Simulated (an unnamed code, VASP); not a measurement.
**NaB6: VASP beside the unnamed code**

```xyz
7
Lattice="2.2661 1.3083 2.9524 -2.2661 1.3083 2.9524 0.0000 -2.6167 2.9524" Properties=species:S:1:pos:R:3 pbc="T T T"
Na    0.0000    0.0000    0.0000
B     1.2953    0.7478    5.0254
B     1.2953   -0.7478    3.8317
B     0.0000    1.4957    3.8317
B    -1.2953    0.7478    5.0254
B    -1.2953   -0.7478    3.8317
B     0.0000   -1.4957    5.0254
```

Alike in both runs: functional PBE; k mesh 12 × 12 × 12; occupations gaussian, width 0.1 eV; no spin polarisation.

The unnamed code relaxed the structure, and its values are those at the end. VASP's run is a single point on that final structure, the one shown.

```csv
,VASP,unnamed code
version,VASP 6.6.1,unnamed code
potentials or method,"VASP PAW PBE potentials, release 64 (Na_pv, B)","scalar-relativistic, plane waves, PAW"
plane-wave cutoff (eV),520,420
valence electrons in the cell,25,27
```

|  | VASP | unnamed code | unnamed code less VASP |
| --- | --- | --- | --- |
| gap on the k mesh at the Fermi level (eV) | none | none | - |
| pressure (GPa) | 0.3 | 0.0 | -0.28 |

A gap of «none» marks a metal or a gap that the smearing closes. With one functional, cell and mesh, what is left measures potentials, basis and numerics. VASP's potentials hold 25 valence electrons a cell and the unnamed code's 27, so a difference there can come from the potentials and not from the codes.

How long it took:

- unnamed code: 74 s of wall time on 1 thread of an Arm Neoverse V1, started by `dft run input.yaml --threads 1 --pin off --max-ram 2560MiB --backend cpu --events-out ev --progress --plain --runs-dir out`.

Each run was timed once on a host shared with other jobs, which can slow it. The unnamed code's time covers its whole relaxation, of 6 steps. The unnamed code was a development build.
